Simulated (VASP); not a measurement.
Write the native input for VASP 6.6.1 that does the following.

```yaml
Task: single point
Functional: PBE
Potentials_or_basis: VASP PAW PBE potentials, release 64 (Cu, Te)
Cutoff: 600 eV
k_mesh: 4 × 4 × 4
Occupations: methfessel-paxton, width 0.1 eV
Spin: no spin polarisation
Dipole_correction: no
Further_INCAR_settings: ALGO = Normal; EDIFF = 1e-06; NBANDS = 28
```

The structure of Cu3Te lies in POSCAR:

```
Cu3Te
1.0
    3.9466620000      0.0000000000      0.0000000000
    0.0000000000      3.9466620000      0.0000000000
    0.0000000000      0.0000000000      3.9466620000
Cu Te
3 1
Direct
    0.0000000000      0.5000000000      0.5000000000
    0.5000000000      0.0000000000      0.5000000000
    0.5000000000      0.5000000000      0.0000000000
    0.0000000000      0.0000000000      0.0000000000
```

The input as run:

INCAR

```
SYSTEM = Cu3Te
PREC = Accurate
ENCUT = 600
EDIFF = 1E-6
ISMEAR = 1
SIGMA = 0.1
LREAL = .False.
LASPH = .True.
NELM = 120
ALGO = Normal
ISIF = 2
LWAVE = .False.
LCHARG = .False.
GGA = PE
NBANDS = 28
GGA_COMPAT = .False.
```

KPOINTS

```
regular mesh
0
Gamma
  4 4 4
  0 0 0
```

Potentials or basis: VASP PAW PBE potentials, release 64 (Cu, Te).

Command:

```sh
$ cat potpaw_PBE.64/Cu/POTCAR potpaw_PBE.64/Te/POTCAR > POTCAR
$ mpirun -np 1 vasp_std > vasp.out
```

It gave:

```yaml
Pressure: 1.8 GPa
Band_gap_on_the_k_mesh: zero (an odd number of electrons rules out a gap without spin polarisation)
```

Caveat: the k points lie up to 0.40 Å⁻¹ apart, too coarse for converged energies and pressures of a metal; spin-orbit coupling is left out, which moves the levels of the heavy elements.

Run time: 53 s on 1 thread of Intel Xeon 8481C (shared host), peak memory 0.18 GiB.
